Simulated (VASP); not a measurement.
# MnAs: single point with r2SCAN

Crystal: MnAs.

```
Mn As
1.0
     3.74790    0.00000    0.00000
    -1.87395    3.24577    0.00000
     0.00000    0.00000    5.71489
Mn As
2 2
Direct
  0.00000 0.00000 0.00000
  0.00000 0.00000 0.50000
  0.33333 0.66667 0.25000
  0.66667 0.33333 0.75000
```

```
Program             : VASP 6.6.1
Task                : single point
Functional          : r2SCAN
Potentials or basis : VASP PAW PBE potentials, release 64 (Mn_pv, As)
Cutoff              : 550 eV
k mesh              : 12 × 12 × 8
Occupations         : gaussian, width 0.1 eV
Spin                : collinear spin
Starting moments    : [4.11, 4.11, -0.19, -0.19] μB
```

- Pressure: 0.1 GPa
- Net moment: 7.34 μB per cell
- Site moments: Mn +3.78; As -0.17 μB
- Valence electrons inside the program's atomic spheres: Mn 11.51; As 2.85

Levels at points of the mesh, in eV from the Fermi level:
Spin up:
| k point | band 19 | band 20 | band 21 | band 22 | band 23 | band 24 | band 25 | band 26 |
| --- | --- | --- | --- | --- | --- | --- | --- | --- |
| (0.00, 0.00, 0.00) | -1.61 | 0.36 | 0.36 | 1.43 | 2.36 | 2.36 | 3.86 | 4.97 |
| (0.50, 0.00, 0.00) | -2.94 | -2.76 | -2.34 | -1.47 | 0.43 | 2.70 | 4.60 | 4.77 |
| (0.00, 0.00, 0.50) | -1.63 | -1.63 | 1.63 | 1.63 | 1.63 | 1.63 | 5.43 | 5.43 |
| (0.50, 0.00, 0.50) | -2.99 | -2.99 | -0.01 | -0.01 | 0.82 | 0.82 | 4.04 | 4.04 |
Spin down:
```tsv
k point	band 11	band 12	band 13	band 14	band 15	band 16	band 17	band 18
(0.00, 0.00, 0.00)	-2.91	-0.68	0.20	0.20	0.49	0.49	0.58	0.58
(0.50, 0.00, 0.00)	-3.60	-3.19	-2.74	-2.39	-0.86	1.27	1.41	1.49
(0.00, 0.00, 0.50)	-2.01	-2.01	-2.01	-2.01	1.10	1.10	1.10	1.10
(0.50, 0.00, 0.50)	-2.56	-2.56	-2.44	-2.44	0.48	0.48	1.69	1.69
```

Run time: 16 min on 1 thread of AMD EPYC 9R45 96-Core Processor (Zen 5), on a shared host, peak memory 0.44 GiB.

Caveat: the PAW data sets were made with another functional, which shifts forces and pressure a little.
